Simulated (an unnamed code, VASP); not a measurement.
## CdSe in VASP and in the unnamed code

Contents of INCAR:

```
SYSTEM = CdSe
PREC     = Accurate       ! precision mode
ENCUT    = 600            ! plane-wave cutoff, eV
EDIFF    = 1E-7           ! SCF threshold, eV
ISMEAR   = 0              ! smearing method
SIGMA    = 0.1            ! smearing width, eV
LREAL    = .FALSE.        ! projectors in reciprocal space
LASPH    = .TRUE.         ! aspherical terms in the spheres
NELM     = 80             ! most SCF steps
ALGO     = Normal         ! electronic algorithm
ISIF     = 3              ! what is computed and relaxed
LWAVE    = .FALSE.        ! write WAVECAR
LCHARG   = .FALSE.        ! write CHGCAR
GGA      = PE             ! functional
IBRION   = 2              ! ionic algorithm
NSW      = 90             ! ionic steps
EDIFFG   = -0.04          ! ionic threshold
```

File KPOINTS:

```
Automatic mesh
0
G
  4 4 2
  0 0 0
```

File POSCAR:

```
CdSe
1.0
    3.7891502800      0.0000000000      0.0000000000
    0.0000000000      4.2770741000      0.0000000000
    0.0000000000      0.0000000000      9.8822434000
Cd Se
3 3
Direct
    0.5000000000      0.5000000000      0.1780484600
    0.5000000000      0.5000000000      0.8219515400
    0.0000000000      0.0000000000      0.5000000000
    0.5000000000      0.0000000000      0.3219515400
    0.0000000000      0.5000000000      0.0000000000
    0.5000000000      0.0000000000      0.6780484600
```

Input for the unnamed code:

```yaml
crystal:
  lattice:
    - [3.78915028, 0.0, 0.0]
    - [0.0, 4.2770741, 0.0]
    - [0.0, 0.0, 9.8822434]
  atoms:
    - { symbol: Cd, position: [0.5, 0.5, 0.17804846] }
    - { symbol: Cd, position: [0.5, 0.5, 0.82195154] }
    - { symbol: Cd, position: [0.0, 0.0, 0.5] }
    - { symbol: Se, position: [0.5, 0.0, 0.32195154] }
    - { symbol: Se, position: [0.0, 0.5, 0.0] }
    - { symbol: Se, position: [0.5, 0.0, 0.67804846] }
basis:
  ecutwfc: 420
kpoints:
  mp_grid: { grid: [4, 4, 2] }
hamiltonian:
  xc: pbe
scf:
  occupations: { method: gaussian, width: 0.1 }
  lower_state_search: "off"
output:
  forces: true
  stress: true
  eigenvalues: true
relax:
  adjacent_minimum: "off"
  f_tol: 0.04
  max_steps: 70
  cell: { stress_tol: 0.4 }
```

Alike in both runs: task relaxation of cell and atoms; functional PBE; k mesh 4 × 4 × 2; occupations gaussian, width 0.1 eV; no spin polarisation.

|  | VASP | unnamed code |
| --- | --- | --- |
| version | VASP 6.6.1 | unnamed code |
| potentials or method | VASP PAW PBE potentials, release 64 (Cd, Se), cutoff 600 eV | scalar-relativistic, plane waves, PAW |
| valence electrons in the cell | 54 | 108 |

|  | VASP | unnamed code | unnamed code less VASP |
| --- | --- | --- | --- |
| gap on the k mesh at the Fermi level, each at its own relaxed structure (eV) | none | none | - |
| relaxed volume (Å³/atom) | 31.05 | 30.76 | -0.282 |
| relaxed cell length with the largest relative difference (Å) | 4.386 | 4.360 | -0.0258 |

A gap of «none» marks a metal or a gap that the smearing closes. VASP's potentials hold 54 valence electrons a cell and the unnamed code's 108, so a difference there can come from the potentials and not from the codes.

The k mesh is coarse, so the values compare programs but aren't converged. Noted on VASP's run: the volume moved by over 15 %.

How long it took:

- unnamed code: 53 s of wall time on 1 thread of an Arm Neoverse V2, started by `dft run input.yaml --threads 1 --pin off --max-ram 2560MiB --backend cpu --events-out ev --progress --plain --runs-dir out`.

Each time is that of a single run on a shared host, so it is rough. The unnamed code's time covers its whole relaxation, of 5 steps. The unnamed code was a development build.
